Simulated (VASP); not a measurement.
# MnO (Pm-3m) in VASP: single point with LDA+U

Aim: the single point of MnO with LDA+U.

Program: VASP 6.6.1. These are calculated values, not measurements. Logs are shortened: lines on timing, memory, paths and dates and some standing lists are left out, and cuts for length are marked.

## 1. The cell of the first run

Symmetry: Pm-3m, No. 221, cubic system. The conventional cell has a = 2.672 Å, b = 2.672 Å, c = 2.672 Å, α = 90.00°, β = 90.00°, γ = 90.00°. Mn (site symmetry m-3m) has 8 O at 2.31 Å and 6 Mn at 2.67 Å within 3.1 Å. Within 3.1 Å of O (site symmetry m-3m) lie 8 Mn at 2.31 Å and 6 O at 2.67 Å.

## 2. Single point, LDA+U

Input file INCAR:

```
PREC     = Accurate       # precision mode
ENCUT    = 600            # plane-wave cutoff, eV
EDIFF    = 1E-6           # SCF threshold, eV
ISMEAR   = 0              # smearing method
SIGMA    = 0.05           # smearing width, eV
LREAL    = F              # projectors in reciprocal space
LASPH    = T              # aspherical terms in the spheres
NELM     = 200            # most SCF steps
ALGO     = Normal         # electronic algorithm
ISIF     = 2              # what is computed and relaxed
LWAVE    = F              # write WAVECAR
LCHARG   = F              # write CHGCAR
LMAXMIX  = 4              # l up to which the mixer works
LDAU     = T              # DFT+U
LDAUTYPE = 2            
LDAUL    = 2 -1           # shell
LDAUU    = 6 0            # U, eV
LDAUJ    = 0 0          
LDAUPRINT= 1            
NBANDS   = 27             # bands
GGA_COMPAT= F
```

Input file KPOINTS:

```
Automatic mesh
0
Gamma
  7 7 7
```

Input file POSCAR:

```
MnO
1.0
    2.6723886600      0.0000000000      2.6723886600
    0.0000000000      2.6723886600      2.6723886600
    0.0000000000      0.0000000000      5.3447773200
Mn O
2 2
Direct
    0.0000000000      0.0000000000      0.0000000000
    0.0000000000      0.0000000000      0.5000000000
    0.5000000000      0.5000000000      0.7500000000
    0.5000000000      0.5000000000      0.2500000000
```

Potentials or basis: VASP PAW LDA potentials, release 64 (Mn_pv, O).

Started as:

```
$ cat potpaw_LDA.64/Mn_pv/POTCAR potpaw_LDA.64/O/POTCAR > POTCAR
$ mpirun -np 1 vasp_std > vasp.out
```

OUTCAR:

```text
PREC = Accurate
   ENCUT = 600
   EDIFF = 1E-6
   ISMEAR = 0
   LREAL = F
   LASPH = T
   NELM = 200
   ISIF = 2

 ion  position               nearest neighbor table
   1  0.000  0.000  0.000-   3 2.31   3 2.31   4 2.31   3 2.31   4 2.31   4 2.31   3 2.31   4 2.31
                             2 2.67   2 2.67   2 2.67   2 2.67   2 2.67   2 2.67
   2  0.000  0.000  0.500-   4 2.31   3 2.31   4 2.31   3 2.31   4 2.31   3 2.31   4 2.31   3 2.31
                             1 2.67   1 2.67   1 2.67   1 2.67   1 2.67   1 2.67
   3  0.500  0.500  0.750-   2 2.31   1 2.31   2 2.31   1 2.31   2 2.31   1 2.31   2 2.31   1 2.31

   4  0.500  0.500  0.250-   1 2.31   1 2.31   2 2.31   1 2.31   2 2.31   2 2.31   1 2.31   2 2.31

  LATTYP: Found a face centered cubic cell.
 ALAT       =     5.3447773200

  Lattice vectors:

 A1 = (   2.6723886600,  -2.6723886600,   0.0000000000)
 A2 = (   2.6723886600,   0.0000000000,   2.6723886600)
 A3 = (   0.0000000000,  -2.6723886600,   2.6723886600)

Analysis of symmetry for initial positions (statically):
=====================================================================
 Subroutine PRICEL returns following result:

  LATTYP: Found a simple cubic cell.
 ALAT       =     2.6723886600

  Lattice vectors:

 A1 = (   0.0000000000,  -2.6723886600,   0.0000000000)
 A2 = (   2.6723886600,   0.0000000000,   0.0000000000)
 A3 = (   0.0000000000,   0.0000000000,   2.6723886600)

   2 primitive cells build up your supercell.

 Routine SETGRP: Setting up the symmetry group for a
 face centered cubic supercell.

 Subroutine GETGRP returns: Found 48 space group operations
 (whereof 48 operations were pure point group operations)
 out of a pool of 48 trial point group operations.

The static configuration has the point symmetry O_h .

Analysis of symmetry for dynamics (positions and initial velocities):
=====================================================================
[... 195 lines left out ...]
spin component  1

  0.7596 -0.0000 -0.0000 -0.0000 -0.0000
 -0.0000  0.7596  0.0000 -0.0000  0.0000
 -0.0000  0.0000  0.1649  0.0000  0.0000
 -0.0000 -0.0000  0.0000  0.7596 -0.0000
 -0.0000  0.0000  0.0000 -0.0000  0.1649

spin component  2

  0.7596 -0.0000 -0.0000 -0.0000 -0.0000
 -0.0000  0.7596  0.0000 -0.0000  0.0000
 -0.0000  0.0000  0.1649  0.0000  0.0000
 -0.0000 -0.0000  0.0000  0.7596 -0.0000
 -0.0000  0.0000  0.0000 -0.0000  0.1649

 occupancies and eigenvectors

  o =  0.1649  v =  0.0000  0.0000  0.0020 -0.0000 -1.0000  0.0000  0.0000  0.0000  0.0000  0.0000      0.0000  0.0000  0.0000  0.0000  0.0000  0.0000  0.0000  0.0000  0.0000  0.0000
  o =  0.1649  v =  0.0000  0.0000  0.0000  0.0000  0.0000  0.0000  0.0000  0.0020 -0.0000 -1.0000      0.0000  0.0000  0.0000  0.0000  0.0000  0.0000  0.0000  0.0000  0.0000  0.0000
  o =  0.1649  v =  0.0000  0.0000  0.0000  0.0000  0.0000  0.0000  0.0000 -1.0000  0.0000 -0.0020      0.0000  0.0000  0.0000  0.0000  0.0000  0.0000  0.0000  0.0000  0.0000  0.0000
  o =  0.1649  v =  0.0000  0.0000 -1.0000  0.0000 -0.0020  0.0000  0.0000  0.0000  0.0000  0.0000      0.0000  0.0000  0.0000  0.0000  0.0000  0.0000  0.0000  0.0000  0.0000  0.0000
  o =  0.7596  v =  0.0000  0.2848  0.0000  0.9586  0.0000  0.0000  0.0000  0.0000  0.0000  0.0000      0.0000  0.0000  0.0000  0.0000  0.0000  0.0000  0.0000  0.0000  0.0000  0.0000
  o =  0.7596  v =  0.0000  0.0000  0.0000  0.0000  0.0000  0.0000  0.2848  0.0000  0.9586  0.0000      0.0000  0.0000  0.0000  0.0000  0.0000  0.0000  0.0000  0.0000  0.0000  0.0000
  o =  0.7596  v =  0.0000  0.0000  0.0000  0.0000  0.0000  0.0000 -0.9586 -0.0000  0.2848 -0.0000      0.0000  0.0000  0.0000  0.0000  0.0000  0.0000  0.0000  0.0000  0.0000  0.0000
  o =  0.7596  v =  0.0000 -0.9586 -0.0000  0.2848 -0.0000  0.0000  0.0000  0.0000  0.0000  0.0000      0.0000  0.0000  0.0000  0.0000  0.0000  0.0000  0.0000  0.0000  0.0000  0.0000
  o =  0.7596  v =  1.0000  0.0000  0.0000  0.0000  0.0000  0.0000  0.0000  0.0000  0.0000  0.0000      0.0000  0.0000  0.0000  0.0000  0.0000  0.0000  0.0000  0.0000  0.0000  0.0000
  o =  0.7596  v =  0.0000  0.0000  0.0000  0.0000  0.0000  1.0000  0.0000  0.0000  0.0000  0.0000      0.0000  0.0000  0.0000  0.0000  0.0000  0.0000  0.0000  0.0000  0.0000  0.0000

 number of electron      38.0000001 magnetization

 Free energy of the ion-electron system (eV)
  ---------------------------------------------------
  ext. energy  EPLUGINS =         0.00000000
  ---------------------------------------------------
  free energy    TOTEN  =       -15.81441077 eV

  energy without entropy =      -15.80401798  energy(sigma->0) =      -15.80921438

 E-fermi :   8.2079     XC(G=0): -13.3430

 val. band max:        8.1964771861   @ k =   0.4286   0.2857   0.1429
 cond. band min:       8.2099168194   @ k =   0.1429   0.1429   0.0000
 fundamental gap:      0.0134396333
 Fermi energy:         8.2078884898

 k-point     1 :       0.0000    0.0000    0.0000
  band No.  band energies     occupation
      1     -38.9516      2.00000
      2     -38.9516      2.00000
      3     -38.9516      2.00000
      4     -38.7866      2.00000
      5     -38.7866      2.00000
      6     -38.7866      2.00000
[... 589 lines left out ...]
     26      14.2395      0.00000
     27      19.9867      0.00000

------------------------ aborting loop because EDIFF is reached ----------------------------------------

  FORCE on cell =-STRESS in cart. coord.  units (eV):
  Direction    XX          YY          ZZ          XY          YZ          ZX
  --------------------------------------------------------------------------------------
  -------------------------------------------------------------------------------------
  Total       -1.9663093     -1.9663093     -1.9663093      0.0000000      0.0000000      0.0000000
  in kB      -82.5341265    -82.5341265    -82.5341265      0.0000000      0.0000000      0.0000000
  external PRESSURE =     -82.5341265 kB  Pullay stress =       0.0000000 kB

 VOLUME and BASIS-vectors are now :
 -----------------------------------------------------------------------------
  energy-cutoff  :      600.00
  volume of cell :       38.17
      direct lattice vectors                 reciprocal lattice vectors
     2.672388660  0.000000000  2.672388660     0.374197068  0.000000000  0.000000000
     0.000000000  2.672388660  2.672388660     0.000000000  0.374197068  0.000000000
     0.000000000  0.000000000  5.344777320    -0.187098534 -0.187098534  0.187098534

 POSITION                                       TOTAL-FORCE (eV/Angst)
 -----------------------------------------------------------------------------------
      0.00000      0.00000      0.00000         0.000000      0.000000      0.000000
      0.00000      0.00000      2.67239         0.000000     -0.000000      0.000000
      1.33619      1.33619      6.68097        -0.000000      0.000000     -0.000000
      1.33619      1.33619      4.00858         0.000000     -0.000000      0.000000
 -----------------------------------------------------------------------------------
    total drift:                                0.000000      0.000000      0.000000

  FREE ENERGIE OF THE ION-ELECTRON SYSTEM (eV)
  ---------------------------------------------------
  free  energy   TOTEN  =       -15.8144107735 eV

  energy  without entropy=      -15.8040179788  energy(sigma->0) =      -15.80921438
```

OSZICAR:

```text
N       E                     dE             d eps       ncg     rms          rms(c)
DAV:   1     0.484351220743E+03    0.48435E+03   -0.23314E+04  1088   0.197E+03
DAV:   2     0.183196166449E+02   -0.46603E+03   -0.44578E+03  1100   0.532E+02
DAV:   3    -0.212425459340E+02   -0.39562E+02   -0.38167E+02  1157   0.157E+02
DAV:   4    -0.222207148783E+02   -0.97817E+00   -0.96969E+00  1173   0.249E+01
[... 18 lines left out ...]
DAV:  23    -0.158144371043E+02    0.20931E-03   -0.20493E-03  1205   0.187E-01    0.477E-02
DAV:  24    -0.158144206329E+02    0.16471E-04   -0.38172E-05  1119   0.489E-02    0.198E-02
DAV:  25    -0.158144144654E+02    0.61674E-05   -0.28324E-05  1154   0.227E-02    0.204E-02
DAV:  26    -0.158144110598E+02    0.34057E-05   -0.28605E-05  1122   0.227E-02    0.122E-02
DAV:  27    -0.158144107735E+02    0.28629E-06   -0.20938E-06   737   0.114E-02
   1 F= -.15814411E+02 E0= -.15809214E+02  d E =-.103928E-01
```

It took 80 s on 1 thread of Intel Xeon 6975P-C, shared host; peak memory 0.17 GiB.

Results:

| Quantity | Value |
| --- | --- |
| Free energy | -15.8144 eV |
| Pressure | -8.3 GPa |
| Band gap on the k mesh | zero (band 19 reaches 8.58 eV, above the bottom of band 20 at 8.03 eV) |

Eigenvalues of the final occupation matrices:
| site | spin | trace | eigenvalues |
| --- | --- | --- | --- |
| site 1 d | 1 | 2.61 | 0.16 0.16 0.76 0.76 0.76 |
| site 1 d | 2 | 2.61 | 0.16 0.16 0.76 0.76 0.76 |
| site 2 d | 1 | 2.61 | 0.16 0.16 0.76 0.76 0.76 |
| site 2 d | 2 | 2.61 | 0.16 0.16 0.76 0.76 0.76 |

Caveat: the run has no spin polarisation; U without spin polarisation on a metal has little footing. Spin polarisation is off, so any magnetic state and its effect on volume and gap are missing.
